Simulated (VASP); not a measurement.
A run of VASP 6.6.1:

Contents of INCAR:

```
PREC = Accurate
ENCUT = 520
EDIFF = 1E-6
ISMEAR = 0
SIGMA = 0.02
LREAL = False
LASPH = True
NELM = 100
ALGO = Fast
ISIF = 2
LWAVE = False
LCHARG = False
GGA = PE
NBANDS = 23
```

Contents of KPOINTS:

```
regular mesh
0
Gamma
  6 6 4
```

File POSCAR:

```
KNaICl
1.0
    4.5109877318      0.0000000000      0.0000000000
    0.0000000000      4.5109877318      0.0000000000
    0.0000000000      0.0000000000      6.8546866624
K Na I Cl
1 1 1 1
Direct
    0.5000000000      0.5000000000      0.5000000000
    0.0000000000      0.0000000000      0.0000000000
    0.5000000000      0.5000000000      0.0000000000
    0.0000000000      0.0000000000      0.5000000000
```

Potentials or basis: VASP PAW PBE potentials, release 64 (K_sv, Na_pv, I, Cl).

The run is started by

```sh
$ cat potpaw_PBE.64/K_sv/POTCAR potpaw_PBE.64/Na_pv/POTCAR potpaw_PBE.64/I/POTCAR potpaw_PBE.64/Cl/POTCAR > POTCAR
$ mpirun -np 1 vasp_std > vasp.out
```

Hardware: 1 thread of Intel(R) Xeon(R) 6975P-C (Granite Rapids), on a shared host.

How long does it take, and how much memory?

Wall time 89 s on 1 thread of Intel(R) Xeon(R) 6975P-C (Granite Rapids) (shared host), peak memory 0.31 GiB. Counts: scf iterations 18, k points 30.
